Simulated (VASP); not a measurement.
Set up this calculation in VASP 6.6.1, as the native input.

* Task: single point
* Functional: PBE
* Potentials or basis: VASP PAW PBE potentials, release 64 (Ti_sv)
* Cutoff: 520 eV
* k mesh: 12 × 12 × 14
* Occupations: gaussian, width 0.15 eV
* Spin: no spin polarisation
* Dipole correction: no
* Further INCAR settings: ALGO = Fast; EDIFF = 1e-06; NBANDS = 25

The structure of Ti lies in POSCAR:

```
Ti
1.0
    4.4875000000      0.0000000000      0.0000000000
   -2.2437500000      3.8862889995      0.0000000000
    0.0000000000      0.0000000000      2.6052000000
Ti
3
Direct
    0.0000000000      0.0000000000      0.0000000000
    0.3333333333      0.6666666667      0.5000000000
    0.6666666667      0.3333333333      0.5000000000
```

This isn't the form of Ti at room conditions, which is hcp.

These files were run (other wordings do the same):

INCAR

```
ALGO = Fast
EDIFF = 1E-6
ENCUT = 520
GGA = PE
ISIF = 2
ISMEAR = 0
LASPH = True
LCHARG = False
LREAL = False
LWAVE = False
NBANDS = 25
NELM = 60
PREC = Accurate
SIGMA = 0.15
```

KPOINTS

```
k-points
0
Gamma
  12 12 14
```

Potentials or basis: VASP PAW PBE potentials, release 64 (Ti_sv).

Launch:

```sh
$ cat potpaw_PBE.64/Ti_sv/POTCAR > POTCAR
$ mpirun -np 1 vasp_std > vasp.out
```

It gave:

* Pressure: 17.3 GPa
* Band gap on the k mesh: zero (bands 18 and 19 overlap by 0.39 eV)

Caveat: the stress differs along the axes, from 12 to 28 GPa.

Run time: 16 min on 1 thread of AMD EPYC 7R43 64-Core Processor (Zen 3), on a shared host, peak memory 0.22 GiB.
